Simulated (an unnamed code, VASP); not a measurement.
# Two plane-wave programs on Mn

```
CELL_PARAMETERS angstrom
2.51884 0.00000 0.00000
-1.25942 2.18138 0.00000
0.00000 0.00000 8.12338
ATOMIC_POSITIONS crystal
Mn 0.00000 0.00000 0.00000
Mn 0.00000 0.00000 0.50000
Mn 0.33333 0.66667 0.25000
Mn 0.66667 0.33333 0.75000
```

Alike in both runs: task single point; functional PBEsol; k mesh 16 × 16 × 5; occupations fermi-dirac, width 0.1 eV; no spin polarisation.

|  | VASP | unnamed code |
| --- | --- | --- |
| version | VASP 6.6.1 | unnamed code |
| potentials or method | VASP PAW PBE potentials, release 64 (Mn_pv) | plane waves (420 eV) with PAW, scalar-relativistic |
| plane-wave cutoff (eV) | 520 | 420 |
| valence electrons in the cell | 52 | 60 |

```tsv
	VASP	unnamed code	unnamed code less VASP
pressure (GPa)	-20.0	-20.0	-0.02
traceless stress, the component that is largest in VASP (GPa)	-0.15	-0.04	+0.110
```

VASP's potentials were made for PBE, not for PBEsol, and the unnamed code warns of the same on its side. VASP's potentials hold 52 valence electrons a cell and the unnamed code's 60, so a difference there can come from the potentials and not from the codes.

Cost of the runs:

- unnamed code: 7.9 s of wall time on 2 threads of an Arm Neoverse V1.

Each time is that of a single run on a host shared with other jobs, which can slow it. A time includes anything else that the run computed. The unnamed code was a development build.
